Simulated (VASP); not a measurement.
Runs of VASP 6.6.1 on BPt. The structure is that of space group Fm-3m (No. 225), or close to it. The cells are those of the table. 

| task | cell | k mesh | cutoff (eV) | gap on the mesh (eV) | pressure (GPa) | relaxed volume (Å³/atom) |
| --- | --- | --- | --- | --- | --- | --- |
| single point | a = 3.010 Å, angles 60.0°, 2 atoms | 8 × 8 × 8 | 500 | none | 69.7 | - |
| relaxation of cell and atoms | relaxed from a = 3.201 Å, angles 60.0°, 2 atoms | 22 × 22 × 22 | 600 | none | 0.0 | 11.63 |
| single point | a = 3.205 Å, angles 60.0°, 2 atoms | 22 × 22 × 22 | 520 | none | -0.1 | - |
| single point | a = 3.201 Å, angles 60.0°, 2 atoms | 8 × 8 × 8 | 520 | none | (a) | - |
| relaxation of cell and atoms | relaxed from a = 3.010 Å, angles 60.0°, 2 atoms | 8 × 8 × 8 | 600 | none | 0.0 | (b) |

Alike in all rows: level PBE; potentials or basis VASP PAW PBE potentials, release 64 (B, Pt); no spin polarisation; smearing gaussian 0.1 eV.

Fill in the values left out.

(a) 0.3; (b) 11.60.

Caveats: spin-orbit coupling is left out, which moves the levels of the heavy elements; the volume moved by over 15 % at a fixed basis, so the end points are rough (some runs).

A k mesh can miss the band edges, and the runs leave out spin-orbit coupling on Pt.

A gap of «none» marks levels without a gap at the run's occupations.

Wall time of the runs with 2 atoms in the input: PBE single point (3 runs), 4.1 to 25 s each; PBE cell relaxation (2 runs), 12 to 79 s each. They ran on one MPI rank of Intel Xeon 8259CL or Intel Xeon Platinum 8481C (Sapphire Rapids). Launch command: `mpirun -np 1 vasp_std > vasp.out`. The times give a sense of scale, and aren't a controlled comparison. The hosts were shared with other jobs, which can slow a run.
